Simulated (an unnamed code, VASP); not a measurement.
## One calculation of PtRhSe3, two programs

Contents of INCAR:

```
ALGO     = Normal         # electronic algorithm
EDIFF    = 1E-7           # SCF threshold, eV
EDIFFG   = -0.04          # ionic threshold
ENCUT    = 500            # plane-wave cutoff, eV
GGA      = PE             # functional
GGA_COMPAT= False        
IBRION   = 2              # ionic algorithm
ISIF     = 3              # what is computed and relaxed
ISMEAR   = 0              # smearing method
ISPIN    = 2              # spin polarisation
LASPH    = True           # aspherical terms in the spheres
LCHARG   = False          # write CHGCAR
LMAXMIX  = 4              # l up to which the mixer works
LORBIT   = 11             # projections on sites
LREAL    = False          # projectors in reciprocal space
LWAVE    = False          # write WAVECAR
MAGMOM   = 1 0 0 0 0      # initial moments
NELM     = 200            # most SCF steps
NELMIN   = 4            
NSW      = 90             # ionic steps
PREC     = Accurate       # precision mode
SIGMA    = 0.1            # smearing width, eV
```

File KPOINTS:

```
k-points
0
Gamma
  4 4 4
```

POSCAR

```
PtRhSe3
1.0
    4.6164093900      0.0000000000      0.0000000000
    0.0000000000      4.6164093900      0.0000000000
    0.0000000000      0.0000000000      4.6164093900
Rh Pt Se
1 1 3
Direct
    0.0000000000      0.0000000000      0.0000000000
    0.5000000000      0.5000000000      0.5000000000
    0.0000000000      0.5000000000      0.5000000000
    0.5000000000      0.0000000000      0.5000000000
    0.5000000000      0.5000000000      0.0000000000
```

Input for the unnamed code:

```yaml
crystal:
  lattice:
    - [4.61640939, 0.0, 0.0]
    - [0.0, 4.61640939, 0.0]
    - [0.0, 0.0, 4.61640939]
  atoms:
    - { symbol: Rh, position: [0.0, 0.0, 0.0], spin: 1.0 }
    - { symbol: Pt, position: [0.5, 0.5, 0.5] }
    - { symbol: Se, position: [0.0, 0.5, 0.5] }
    - { symbol: Se, position: [0.5, 0.0, 0.5] }
    - { symbol: Se, position: [0.5, 0.5, 0.0] }
basis:
  ecutwfc: 420
kpoints:
  mp_grid: { grid: [4, 4, 4] }
hamiltonian:
  xc: pbe
scf:
  occupations: { method: gaussian, width: 0.1 }
  lower_state_search: "off"
output:
  forces: true
  stress: true
  eigenvalues: true
  populations: true
magnetization:
  spin_polarized: true
relax:
  adjacent_minimum: "off"
  f_tol: 0.04
  max_steps: 70
  cell: { stress_tol: 0.4 }
```

Change from the starting cell: species swapped into the TiPbO3 type (Pm-3m, No. 221).

Alike in both runs: task relaxation of cell and atoms; functional PBE; k mesh 4 × 4 × 4; occupations gaussian, width 0.1 eV; collinear spin.

|  | VASP | unnamed code |
| --- | --- | --- |
| version | VASP 6.6.1 | unnamed code |
| potentials or method | VASP PAW PBE potentials, release 64 (Rh_pv, Pt, Se), cutoff 500 eV | scalar-relativistic, plane waves, PAW |
| valence electrons in the cell | 43 | 83 |

The unnamed code gave:

- gap on the k mesh at the Fermi level, each at its own relaxed structure (eV): none
- net moment per atom (μB): 0.40
- size of the moment on the site where the two differ most (μB): 1.42
- relaxed volume (Å³/atom): 23.84
- relaxed cell length with the largest relative difference (Å): 4.922

Task: What did VASP give for the same quantities?

Result: gap on the k mesh at the Fermi level, each at its own relaxed structure (eV): none; net moment per atom (μB): 0.00; size of the moment on the site where the two differ most (μB): 0.01; relaxed volume (Å³/atom): 23.71; relaxed cell length with the largest relative difference (Å): 4.912.

The net moments are unlike, so the other rows may belong to different states. Site moments also hang on the region over which each program counts them. A gap of «none» marks a metal or a gap that the smearing closes. VASP's potentials hold 43 valence electrons a cell and the unnamed code's 83, so a difference there can come from the potentials and not from the codes.

Spin-orbit coupling is off throughout. Noted on VASP's run: the volume moved by over 15 %.

Time and hardware:

|  | unnamed code | VASP |
| --- | --- | --- |
| wall time | 52 s | not given |
| run on | 1 thread | 1 core |
| processor | Arm Neoverse V2 | Intel Xeon Platinum 8259CL (Skylake/Cascade Lake) |
| launch command | `dft run input.yaml --threads 1 --pin off --max-ram 2048MiB --backend cpu --events-out ev --progress --plain --runs-dir out` | `mpirun -np 1 vasp_std > vasp.out` |

Each time is that of a single run on a host shared with other jobs, which can slow it. The unnamed code's time covers its whole relaxation, of 5 steps. The unnamed code was a development build. These times show the scale of the cost.
